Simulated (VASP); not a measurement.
A run of VASP 6.6.1:

File INCAR:

```
SYSTEM = Al
PREC = Accurate
ENCUT = 500
EDIFF = 1E-7
ISMEAR = 0
SIGMA = 0.1
LREAL = .FALSE.
LASPH = .TRUE.
NELM = 120
ALGO = Normal
ISIF = 3
LWAVE = .FALSE.
LCHARG = .FALSE.
GGA = PS
IVDW = 12
IBRION = 2
NSW = 100
EDIFFG = -0.002
GGA_COMPAT = .FALSE.
NELMIN = 4
```

The input KPOINTS:

```
Automatic mesh
0
G
  18 18 18
  0 0 0
```

Contents of POSCAR:

```
Al
1.0
    0.0000000000      2.0100000000      2.0100000000
    2.0100000000      0.0000000000      2.0100000000
    2.0100000000      2.0100000000      0.0000000000
Al
1
Direct
    0.0000000000      0.0000000000      0.0000000000
```

Potentials or basis: VASP PAW PBE potentials, release 64 (Al).

Launch:

```console
$ cat potpaw_PBE.64/Al/POTCAR > POTCAR
$ mpirun -np 1 vasp_std > vasp.out
```

Hardware: 1 thread of Intel(R) Xeon(R) Processor (Emerald Rapids), on a shared host.

Q: Estimate the wall time of this run.

A: Wall time 21 s on 1 thread of Intel(R) Xeon(R) Processor (Emerald Rapids), with other jobs on the host, peak memory 0.15 GiB. Counts: scf iterations 21, k points 195, ion steps 3.
